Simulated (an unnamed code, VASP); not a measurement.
One calculation of BiS2, two programs

```xyz
6
Lattice="6.2957 0.0000 0.0000 0.0000 6.2957 0.0000 0.0000 0.0000 4.2814" Properties=species:S:1:pos:R:3 pbc="T T T"
Bi    0.0000    0.0000    0.0000
Bi    3.1479    3.1479    2.1407
S     1.9367    1.9367    0.0000
S     4.3590    4.3590    0.0000
S     1.2111    5.0846    2.1407
S     5.0846    1.2111    2.1407
```

Alike in both runs: functional PBE; k mesh 6 × 6 × 8; occupations gaussian, width 0.1 eV; no spin polarisation.

The unnamed code relaxed the structure, and its values are those at the end. VASP's run is a single point on that final structure, the one shown.

|  | VASP | unnamed code |
| --- | --- | --- |
| version | VASP 6.6.1 | unnamed code |
| potentials or method | VASP PAW PBE potentials, release 64 (Bi_d, S), cutoff 500 eV | scalar-relativistic, plane waves, PAW |
| valence electrons in the cell | 54 | 54 |

```csv
,VASP,unnamed code,unnamed code less VASP
gap on the k mesh at the Fermi level (eV),none,none,-
pressure (GPa),-0.1,0.0,+0.07
```

A gap of «none» marks a metal or a gap that the smearing closes.

Spin-orbit coupling is off throughout.

How long it took:

|  | unnamed code | VASP |
| --- | --- | --- |
| wall time | 109 s | not given |
| run on | 1 thread | 1 core |
| processor | Intel Xeon at 2.7 GHz | Intel Xeon 6975P-C (Granite Rapids) |
| launch command | `dft run input.yaml --threads 1 --pin off --max-ram 2560MiB --backend cpu --events-out ev --progress --plain --runs-dir out` | `mpirun -np 1 vasp_std > vasp.out` |

Each time is that of a single run on a host shared with other jobs, which can slow it. The unnamed code's time covers its whole relaxation, of 6 steps. The unnamed code was a development build.
